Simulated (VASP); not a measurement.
Wanted: the native input for a VASP 6.6.1 run.

* Task: single point
* Functional: PBE
* Potentials or basis: VASP PAW PBE potentials, release 64 (Fe)
* Cutoff: 600 eV
* k mesh: 8 × 8 × 8
* Occupations: fermi-dirac, width 0.1 eV
* Spin: no spin polarisation
* Dipole correction: no
* Further INCAR settings: ALGO = Normal; EDIFF = 1e-06; NBANDS = 10

The structure of Fe lies in POSCAR:

```
Fe
1.0
   -1.3807996972      1.3807996972      1.3807996972
    1.3807996972     -1.3807996972      1.3807996972
    1.3807996972      1.3807996972     -1.3807996972
Fe
1
Direct
    0.0000000000      0.0000000000      0.0000000000
```

The input as run:

INCAR

```
ALGO     = Normal         # electronic algorithm
EDIFF    = 1E-6           # SCF threshold, eV
ENCUT    = 600            # plane-wave cutoff, eV
GGA      = PE             # functional
GGA_COMPAT= False        
ISIF     = 2              # what is computed and relaxed
ISMEAR   = -1             # smearing method
LASPH    = True           # aspherical terms in the spheres
LCHARG   = False          # write CHGCAR
LREAL    = False          # projectors in reciprocal space
LWAVE    = False          # write WAVECAR
NBANDS   = 10             # bands
NELM     = 120            # most SCF steps
PREC     = Accurate       # precision mode
SIGMA    = 0.1            # smearing width, eV
```

KPOINTS

```
k-points
0
Gamma
  8 8 8
```

Potentials or basis: VASP PAW PBE potentials, release 64 (Fe).

Run with:

```bash
$ cat potpaw_PBE.64/Fe/POTCAR > POTCAR
$ mpirun -np 1 vasp_std > vasp.out
```

It gave:

```json
{
  "Pressure": "-0.8 GPa",
  "Band gap on the k mesh": "zero (band 4 reaches 7.74 eV, above the bottom of band 5 at 5.97 eV)"
}
```

Caveat: the k points lie up to 0.40 Å⁻¹ apart; the run has no spin polarisation.

Wall time 4.4 s on 1 thread of Intel Xeon 8259CL (shared host), peak memory 0.13 GiB.
